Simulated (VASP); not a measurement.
# SiNi2 (P6_3/mmc) in VASP: a series of runs

Runs on SiNi2. Level: r2SCAN. Tasks: single point.

Program: VASP 6.6.1. These are calculated values, not measurements. Logs are shortened: lines on timing, memory, paths and dates and some standing lists are left out, and cuts for length are marked.

## (1) The cell of the first run

It takes space group P6_3/mmc (No. 194, hexagonal). The conventional cell has a = 3.715 Å, b = 3.715 Å, c = 5.101 Å, α = 90.00°, β = 90.00°, γ = 120.00°. Within 2.8 Å of Si (site symmetry -6m2) lie 11 Ni at 2.14 to 2.55 Å. Within 3.3 Å of Ni (site symmetry -3m) lie 6 Si at 2.50 Å and 8 Ni at 2.50 to 2.55 Å. Within 2.8 Å of Ni (site symmetry -6m2) lie 5 Si at 2.14 to 2.55 Å and 6 Ni at 2.50 Å.

## (2) Single point, r2SCAN (biaxial strain in the a-b plane: -4.0 %, then relaxed in part)

POSCAR reads:

```
SiNi2
1.0
    3.7147636831      0.0000000000      0.0000000000
   -1.8573818416      3.2170797186      0.0000000000
    0.0000000000      0.0000000000      5.1013234626
Si Ni
2 4
Direct
    0.3333333333      0.6666666667      0.7500000000
    0.6666666667      0.3333333333      0.2500000000
    0.0000000000      0.0000000000      0.0000000000
    0.0000000000      0.0000000000      0.5000000000
    0.3333333333      0.6666666667      0.2500000000
    0.6666666667      0.3333333333      0.7500000000
```

INCAR.step1 reads:

```
ALGO     = Normal         # electronic algorithm
EDIFF    = 1E-4           # SCF threshold, eV
ENCUT    = 520            # plane-wave cutoff, eV
GGA      = PE             # functional
ISMEAR   = 0              # smearing method
LASPH    = T              # aspherical terms in the spheres
LCHARG   = F              # write CHGCAR
LREAL    = F              # projectors in reciprocal space
LWAVE    = T              # write WAVECAR
NBANDS   = 33             # bands
NELM     = 100            # most SCF steps
PREC     = Accurate       # precision mode
SIGMA    = 0.1            # smearing width, eV
```

INCAR.step2 reads:

```
ALGO     = Normal         # electronic algorithm
EDIFF    = 1E-6           # SCF threshold, eV
ENCUT    = 520            # plane-wave cutoff, eV
ISIF     = 2              # what is computed and relaxed
ISMEAR   = 0              # smearing method
ISTART   = 1            
LASPH    = T              # aspherical terms in the spheres
LCHARG   = F              # write CHGCAR
LMIXTAU  = T            
LREAL    = F              # projectors in reciprocal space
LWAVE    = F              # write WAVECAR
METAGGA  = R2SCAN         # meta-GGA
NBANDS   = 33             # bands
NELM     = 100            # most SCF steps
PREC     = Accurate       # precision mode
SIGMA    = 0.1            # smearing width, eV
```

KPOINTS reads:

```
k-points
0
Gamma
  12 12 8
```

Potentials or basis: VASP PAW PBE potentials, release 64 (Si, Ni).

The run is started by

```
cat potpaw_PBE.64/Si/POTCAR potpaw_PBE.64/Ni/POTCAR > POTCAR
cp INCAR.step1 INCAR
mpirun -np 1 vasp_std > vasp.out
cp INCAR.step2 INCAR
mpirun -np 1 vasp_std > vasp.out
```

OUTCAR:

```text
EDIFF = 1E-6
   ENCUT = 520
   ISIF = 2
   ISMEAR = 0
   ISTART = 1
   LASPH = T
   LREAL = F
   METAGGA = R2SCAN
   NELM = 100
   PREC = Accurate

 ion  position               nearest neighbor table
   1  0.333  0.667  0.750-   6 2.14   6 2.14   6 2.14   3 2.50   4 2.50   4 2.50   3 2.50   4 2.50
                             3 2.50   5 2.55   5 2.55
   2  0.667  0.333  0.250-   5 2.14   5 2.14   5 2.14   3 2.50   4 2.50   3 2.50   4 2.50   3 2.50
                             4 2.50   6 2.55   6 2.55
   3  0.000  0.000  0.000-   1 2.50   2 2.50   5 2.50   6 2.50   2 2.50   6 2.50   1 2.50   5 2.50
                             2 2.50   6 2.50   1 2.50   5 2.50   4 2.55   4 2.55
   4  0.000  0.000  0.500-   1 2.50   2 2.50   5 2.50   6 2.50   2 2.50   6 2.50   1 2.50   5 2.50
                             2 2.50   6 2.50   1 2.50   5 2.50   3 2.55   3 2.55
   5  0.333  0.667  0.250-   2 2.14   2 2.14   2 2.14   4 2.50   3 2.50   4 2.50   3 2.50   4 2.50
                             3 2.50   1 2.55   1 2.55
   6  0.667  0.333  0.750-   1 2.14   1 2.14   1 2.14   4 2.50   3 2.50   3 2.50   4 2.50   3 2.50
                             4 2.50   2 2.55   2 2.55

  LATTYP: Found a hexagonal cell.
 ALAT       =     3.7147636831
 C/A-ratio  =     1.3732565239

  Lattice vectors:

 A1 = (   3.7147636831,   0.0000000000,   0.0000000000)
 A2 = (  -1.8573818416,   3.2170797186,   0.0000000000)
 A3 = (   0.0000000000,   0.0000000000,   5.1013234626)

Analysis of symmetry for initial positions (statically):
=====================================================================
 Subroutine PRICEL returns:
 Original cell was already a primitive cell.

 Routine SETGRP: Setting up the symmetry group for a
 hexagonal supercell.

 Subroutine GETGRP returns: Found 24 space group operations
 (whereof 12 operations were pure point group operations)
 out of a pool of 24 trial point group operations.

The static configuration has the point symmetry D_3d.
 The point group associated with its full space group is D_6h.

Analysis of symmetry for dynamics (positions and initial velocities):
=====================================================================
 Subroutine PRICEL returns:
 Original cell was already a primitive cell.

 Routine SETGRP: Setting up the symmetry group for a
 hexagonal supercell.

 Subroutine GETGRP returns: Found 24 space group operations
 (whereof 12 operations were pure point group operations)
 out of a pool of 24 trial point group operations.

The dynamic configuration has the point symmetry D_3d.
 The point group associated with its full space group is D_6h.

 Subroutine INISYM returns: Found 24 space group operations
[... 111 lines left out ...]
   ISIF   =      2    stress and relaxation
   ISYM   =      2    0-nonsym 1-usesym 2-fastsym
   POTIM  = 0.5000    time-step for ionic-motion
   TEBEG  =    0.0;   TEEND  =   0.0 temperature during run
   PSTRESS=    0.0 pullay stress
   NELECT =      48.0000    total number of electrons
   NUPDOWN=      -1.0000    fix difference up-down
   EMIN   =  10.00;   EMAX   =-10.00  energy-range for DOS
   EFERMI =   0.00;   METHOD = LEGACY
   ISMEAR =     0;   SIGMA  =   0.10  broadening in eV -4-tet -1-fermi 0-gaus
   EFERMI_NEDOS =   21; number of points for ismear=-14 and -15
   IALGO  =     38    algorithm
   IMIX   =      4    mixing-type and parameters
     AMIX     =   0.40;   BMIX     =  1.00
     AMIX_MAG =   1.60;   BMIX_MAG =  1.00
  volume/ion in A,a.u.               =      10.16        68.57
  Fermi-wavevector in a.u.,A,eV,Ry     =   1.511692  2.856683 31.092202  2.285212
  Thomas-Fermi vector in A             =   2.621715
   LORBIT       =      0    0 simple, 1 ext, 2 COOP (PROOUT), +10 PAW based schemes
   METAGGA = R2SCAN    functional components
   LHFCALC =     F    Hartree Fock is set to
   AEXX    =    0.0000 exact exchange contribution
   IVDW    =     0    specifies the selected vdW correction
   LEPSILON=     F    determine dielectric tensor
   LRPA    =     F    only Hartree local field effects (RPA)
 non-spin polarized calculation
 Gauss-broadening in eV      SIGMA  =   0.10
  energy-cutoff  :      520.00
  volume of cell :       60.96
 maximum number of plane-waves:      1659
 NGX is ok and might be reduce to    28

 number of electron      48.0000025 magnetization

 Free energy of the ion-electron system (eV)
  ---------------------------------------------------
  ext. energy  EPLUGINS =         0.00000000
  ---------------------------------------------------
  free energy    TOTEN  =       -67.89279798 eV

  energy without entropy =      -67.87756555  energy(sigma->0) =      -67.88518176

 E-fermi :  12.0334     XC(G=0): -14.4229

 val. band max:       12.0332724846   @ k =   0.1667   0.1667   0.3750
 cond. band min:      12.0401033690   @ k =   0.2500   0.1667   0.2500
 fundamental gap:      0.0068308844
 Fermi energy:        12.0333847470

 k-point     1 :       0.0000    0.0000    0.0000
  band No.  band energies     occupation
      1      -1.7060      2.00000
      2       2.7314      2.00000
      3       4.5558      2.00000
      4       6.2870      2.00000
      5       6.2870      2.00000
      6       7.5156      2.00000
[... 853 lines left out ...]
     32      19.8064      0.00000
     33      21.7579      0.00000

 [... further k-points ...]

------------------------ aborting loop because EDIFF is reached ----------------------------------------

  FORCE on cell =-STRESS in cart. coord.  units (eV):
  Direction    XX          YY          ZZ          XY          YZ          ZX
  --------------------------------------------------------------------------------------
  -------------------------------------------------------------------------------------
  Total        9.0742879      9.0742879      0.0414827     -0.0000000      0.0000000      0.0000000
  in kB      238.4774169    238.4774169      1.0901889     -0.0000000      0.0000000      0.0000000
  external PRESSURE =     159.3483409 kB  Pullay stress =       0.0000000 kB

 VOLUME and BASIS-vectors are now :
 -----------------------------------------------------------------------------
  energy-cutoff  :      520.00
  volume of cell :       60.96
      direct lattice vectors                 reciprocal lattice vectors
     3.714763683  0.000000000  0.000000000     0.269196128  0.155420457  0.000000000
    -1.857381842  3.217079719  0.000000000     0.000000000  0.310840914  0.000000000
     0.000000000  0.000000000  5.101323463     0.000000000  0.000000000  0.196027562

 POSITION                                       TOTAL-FORCE (eV/Angst)
 -----------------------------------------------------------------------------------
     -0.00000      2.14472      3.82599        -0.000000     -0.000000      0.000000
      1.85738      1.07236      1.27533        -0.000000      0.000000      0.000000
      0.00000      0.00000      0.00000        -0.000000      0.000000      0.000000
      0.00000      0.00000      2.55066        -0.000000      0.000000      0.000000
     -0.00000      2.14472      1.27533        -0.000000     -0.000000      0.000000
      1.85738      1.07236      3.82599         0.000000      0.000000     -0.000000
 -----------------------------------------------------------------------------------
    total drift:                                0.000000     -0.000000      0.000000

  FREE ENERGIE OF THE ION-ELECTRON SYSTEM (eV)
  ---------------------------------------------------
  free  energy   TOTEN  =       -67.8927979820 eV

  energy  without entropy=      -67.8775655469  energy(sigma->0) =      -67.88518176
```

OUTCAR.step1:

```text
EDIFF = 1E-4
   ENCUT = 520
   GGA = PE
   ISMEAR = 0
[... 1110 lines left out ...]
      0.00000      0.00000      0.00000         0.000000      0.000000      0.000000
      0.00000      0.00000      2.55066         0.000000      0.000000      0.000000
     -0.00000      2.14472      1.27533        -0.000000      0.000000     -0.000000
      1.85738      1.07236      3.82599         0.000000     -0.000000      0.000000
 -----------------------------------------------------------------------------------
    total drift:                                0.000000     -0.000000      0.000000

  FREE ENERGIE OF THE ION-ELECTRON SYSTEM (eV)
  ---------------------------------------------------
  free  energy   TOTEN  =       -35.1975878453 eV

  energy  without entropy=      -35.1813853492  energy(sigma->0) =      -35.18948660
```

OSZICAR.step1:

```text
N       E                     dE             d eps       ncg     rms          rms(c)
DAV:   1     0.324123318111E+03    0.32412E+03   -0.20878E+04  6318   0.191E+03
DAV:   2    -0.164026853998E+02   -0.34053E+03   -0.32180E+03  6278   0.373E+02
DAV:   3    -0.398890875739E+02   -0.23486E+02   -0.22307E+02  6995   0.124E+02
DAV:   4    -0.404976410337E+02   -0.60855E+00   -0.60546E+00  7422   0.183E+01
DAV:   5    -0.405187612490E+02   -0.21120E-01   -0.21114E-01  7857   0.318E+00    0.257E+01
DAV:   6    -0.411209520035E+02   -0.60219E+00   -0.61189E+01  7385   0.127E+02    0.232E+01
DAV:   7    -0.356200356393E+02    0.55009E+01   -0.21479E+01  7204   0.116E+02    0.104E+01
DAV:   8    -0.357310757337E+02   -0.11104E+00   -0.77464E+00  7386   0.717E+01    0.854E+00
DAV:   9    -0.352216990825E+02    0.50938E+00   -0.17750E+00  8263   0.393E+01    0.236E+00
DAV:  10    -0.351972044241E+02    0.24495E-01   -0.39453E-01  6959   0.803E+00    0.736E-01
DAV:  11    -0.351980114515E+02   -0.80703E-03   -0.33642E-02  7313   0.227E+00    0.575E-01
DAV:  12    -0.351980613057E+02   -0.49854E-04   -0.43866E-03  7427   0.143E+00    0.306E-01
DAV:  13    -0.351975996124E+02    0.46169E-03   -0.12125E-03  7242   0.104E+00    0.697E-02
DAV:  14    -0.351975878453E+02    0.11767E-04   -0.20519E-04  3637   0.125E-01
   1 F= -.35197588E+02 E0= -.35189487E+02  d E =-.162025E-01
```

Wall time 5.3 min (1 thread of Intel Xeon 6975P-C (Granite Rapids), shared host); peak memory 0.28 GiB.

What came out:

```yaml
Free_energy: -67.8928 eV
Pressure: 15.9 GPa
Band_gap_on_the_k_mesh: zero (bands 24 and 25 overlap by 4.32 eV)
```

Caveat: the cell differs from its parent crystal (biaxial strain in the a-b plane: -4.0 %, then relaxed in part); the stress differs along the axes, from 0 to 24 GPa; the PAW data sets were made with another functional, which shifts forces and pressure a little.

[end of part 1 of 2]
